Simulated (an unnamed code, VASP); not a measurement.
**In in VASP and in the unnamed code**

The input INCAR:

```
SYSTEM = In
ALGO = Normal ; EDIFF = 1E-6
EDIFFG = -0.04 ; ENCUT = 600
GGA = PE ; IBRION = 2
ISIF = 3 ; ISMEAR = 0
LASPH = .True. ; LCHARG = .False.
LREAL = .False. ; LWAVE = .False.
NELM = 100 ; NSW = 90
PREC = Accurate ; SIGMA = 0.1
```

Contents of KPOINTS:

```
k-points
0
Gamma
  4 4 4
  0 0 0
```

The input POSCAR:

```
In
1.0
    4.1776491800      0.0000000000      0.0000000000
    0.0000000000      4.1776491800      0.0000000000
    0.0000000000      0.0000000000      4.1776491800
In
3
Direct
    0.5000000000      0.0000000000      0.0000000000
    0.0000000000      0.5000000000      0.0000000000
    0.0000000000      0.0000000000      0.5000000000
```

Input for the unnamed code:

```yaml
crystal:
  lattice:
    - [4.17764918, 0.0, 0.0]
    - [0.0, 4.17764918, 0.0]
    - [0.0, 0.0, 4.17764918]
  atoms:
    - { symbol: In, position: [0.5, 0.0, 0.0] }
    - { symbol: In, position: [0.0, 0.5, 0.0] }
    - { symbol: In, position: [0.0, 0.0, 0.5] }
basis:
  ecutwfc: 420
kpoints:
  mp_grid: { grid: [4, 4, 4] }
hamiltonian:
  xc: pbe
scf:
  occupations: { method: gaussian, width: 0.1 }
  lower_state_search: "off"
output:
  forces: true
  stress: true
  eigenvalues: true
relax:
  adjacent_minimum: "off"
  f_tol: 0.04
  max_steps: 70
  cell: { stress_tol: 0.4 }
```

Alike in both runs: task relaxation of cell and atoms; functional PBE; k mesh 4 × 4 × 4; occupations gaussian, width 0.1 eV; no spin polarisation.

```csv
,VASP,unnamed code
version,VASP 6.6.1,unnamed code
potentials or method,"VASP PAW PBE potentials, release 64 (In_d), cutoff 600 eV","scalar-relativistic, plane waves, PAW"
valence electrons in the cell,39,39
```

VASP gave:

```
gap on the k mesh at the Fermi level, each at its own relaxed structure (eV) : none
relaxed volume (Å³/atom)                                                     : 30.85
relaxed cell length with the largest relative difference (Å)                 : 4.523
```

What did the unnamed code give for the same quantities?

gap on the k mesh at the Fermi level, each at its own relaxed structure (eV): none; relaxed volume (Å³/atom): 30.78; relaxed cell length with the largest relative difference (Å): 4.520.

A gap of «none» marks a metal or a gap that the smearing closes.

The k mesh is coarse, so the values compare programs but aren't converged. Noted on VASP's run: the volume moved by over 15 %.

Run times:

|  | VASP | unnamed code |
| --- | --- | --- |
| wall time | not given | 15 s |
| run on | 1 core | 1 thread |
| processor | Intel Xeon 6975P-C (Granite Rapids) | Intel Xeon at 2.5 GHz (Skylake/Cascade Lake) |
| launch command | `mpirun -np 1 vasp_std > vasp.out` | `dft run input.yaml --threads 1 --pin off --max-ram 2560MiB --backend cpu --events-out ev --progress --plain --runs-dir out` |

Each time is that of a single run on a host shared with other jobs, which can slow it. The unnamed code's time covers its whole relaxation, of 5 steps. The unnamed code was a development build. These times show the scale of the cost.
